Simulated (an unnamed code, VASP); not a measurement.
**One calculation of K2MnOsC6N6, two programs**

INCAR

```
PREC     = Accurate       # precision mode
ENCUT    = 600            # plane-wave cutoff, eV
EDIFF    = 1E-7           # SCF threshold, eV
ISMEAR   = 0              # smearing method
SIGMA    = 0.1            # smearing width, eV
LREAL    = False          # projectors in reciprocal space
LASPH    = True           # aspherical terms in the spheres
NELM     = 200            # most SCF steps
ALGO     = Normal         # electronic algorithm
ISIF     = 3              # what is computed and relaxed
LWAVE    = False          # write WAVECAR
LCHARG   = False          # write CHGCAR
ISPIN    = 2              # spin polarisation
MAGMOM   = 0 0 0.87 0 0 0 0 0 0 0 0 0 0 0 0 0 # initial moments
LORBIT   = 11             # projections on sites
LMAXMIX  = 4              # l up to which the mixer works
GGA      = PE             # functional
IBRION   = 2              # ionic algorithm
NSW      = 100            # ionic steps
EDIFFG   = -0.01          # ionic threshold
GGA_COMPAT= False        
NELMIN   = 4            
KPAR     = 4
```

The input KPOINTS:

```
Automatic mesh
0
Gamma
  6 6 6
```

File POSCAR:

```
K2MnOsC6N6
1.0
    0.0000000000      5.1330322830      5.1330322830
    5.1330322830      0.0000000000      5.1330322830
    5.1330322830      5.1330322830      0.0000000000
K Mn Os C N
2 1 1 6 6
Direct
    0.2500000000      0.2500000000      0.2500000000
    0.7500000000      0.7500000000      0.7500000000
    0.5000000000      0.5000000000      0.5000000000
    0.0000000000      0.0000000000      0.0000000000
    0.8029791081      0.1970208919      0.1970208919
    0.1970208919      0.8029791081      0.1970208919
    0.1970208919      0.1970208919      0.8029791081
    0.1970208919      0.8029791081      0.8029791081
    0.8029791081      0.1970208919      0.8029791081
    0.8029791081      0.8029791081      0.1970208919
    0.6880973839      0.3119026161      0.3119026161
    0.3119026161      0.6880973839      0.3119026161
    0.3119026161      0.3119026161      0.6880973839
    0.3119026161      0.6880973839      0.6880973839
    0.6880973839      0.3119026161      0.6880973839
    0.6880973839      0.6880973839      0.3119026161
```

Input for the unnamed code:

```yaml
crystal:
  lattice:
    - [0.0, 5.133032283, 5.133032283]
    - [5.133032283, 0.0, 5.133032283]
    - [5.133032283, 5.133032283, 0.0]
  atoms:
    - { symbol: K, position: [0.25, 0.25, 0.25] }
    - { symbol: K, position: [0.75, 0.75, 0.75] }
    - { symbol: Mn, position: [0.5, 0.5, 0.5], spin: 0.87 }
    - { symbol: Os, position: [0.0, 0.0, 0.0] }
    - { symbol: C, position: [0.8029791081, 0.1970208919, 0.1970208919] }
    - { symbol: C, position: [0.1970208919, 0.8029791081, 0.1970208919] }
    - { symbol: C, position: [0.1970208919, 0.1970208919, 0.8029791081] }
    - { symbol: C, position: [0.1970208919, 0.8029791081, 0.8029791081] }
    - { symbol: C, position: [0.8029791081, 0.1970208919, 0.8029791081] }
    - { symbol: C, position: [0.8029791081, 0.8029791081, 0.1970208919] }
    - { symbol: "N", position: [0.6880973839, 0.3119026161, 0.3119026161] }
    - { symbol: "N", position: [0.3119026161, 0.6880973839, 0.3119026161] }
    - { symbol: "N", position: [0.3119026161, 0.3119026161, 0.6880973839] }
    - { symbol: "N", position: [0.3119026161, 0.6880973839, 0.6880973839] }
    - { symbol: "N", position: [0.6880973839, 0.3119026161, 0.6880973839] }
    - { symbol: "N", position: [0.6880973839, 0.6880973839, 0.3119026161] }
basis:
  ecutwfc: 420
kpoints:
  mp_grid: { grid: [6, 6, 6] }
hamiltonian:
  xc: pbe
scf:
  occupations: { method: gaussian, width: 0.1 }
output:
  forces: true
  stress: true
  eigenvalues: true
  populations: true
  write_density: true
  write_potential: true
  elf: true
  volumetric_format: npy
magnetization:
  spin_polarized: true
relax:
  adjacent_minimum: "off"
  f_tol: 0.01
  max_steps: 80
  cell: { stress_tol: 0.05 }
```

Alike in both runs: task relaxation of cell and atoms; functional PBE; k mesh 6 × 6 × 6; occupations gaussian, width 0.1 eV; collinear spin.

|  | VASP | unnamed code |
| --- | --- | --- |
| version | VASP 6.6.1 | unnamed code |
| potentials or method | VASP PAW PBE potentials, release 64 (K_sv, Mn_pv, Os, C, N) | scalar-relativistic, plane waves, PAW |
| plane-wave cutoff (eV) | 600 | 420 |
| valence electrons in the cell | 93 | 103 |

The unnamed code gave:

* gap on the k mesh at the Fermi level, each at its own relaxed structure (eV): none
* net moment per atom (μB): 0.06
* size of the moment on the site where the two differ most (μB): 0.80
* relaxed volume (Å³/atom): 16.91
* relaxed length of the cell vector where the two differ most in proportion (Å): 7.260

Question: Which values does VASP return?

Answer: gap on the k mesh at the Fermi level, each at its own relaxed structure (eV): none; net moment per atom (μB): 0.06; size of the moment on the site where the two differ most (μB): 0.91; relaxed volume (Å³/atom): 16.96; relaxed length of the cell vector where the two differ most in proportion (Å): 7.267.

Site moments also hang on the region over which each program counts them. A gap of «none» marks a metal or a gap that the smearing closes. VASP's potentials hold 93 valence electrons a cell and the unnamed code's 103, so a difference there can come from the potentials and not from the codes.

Neither program's run includes spin-orbit coupling. Noted on VASP's run: the standard files for N, O and F lose accuracy on very short bonds.

Cost of the runs:

- unnamed code: 77 s of wall time on 1 thread of an Intel Xeon 6975P-C (Granite Rapids), started by `dft run input.yaml --threads 1 --pin off --max-ram 2560MiB --backend cpu --events-out ev --progress --plain --runs-dir out`.

Each run was timed once on a host shared with other jobs, which can slow it. The unnamed code's time covers its whole relaxation, of 3 steps. The unnamed code was a development build.
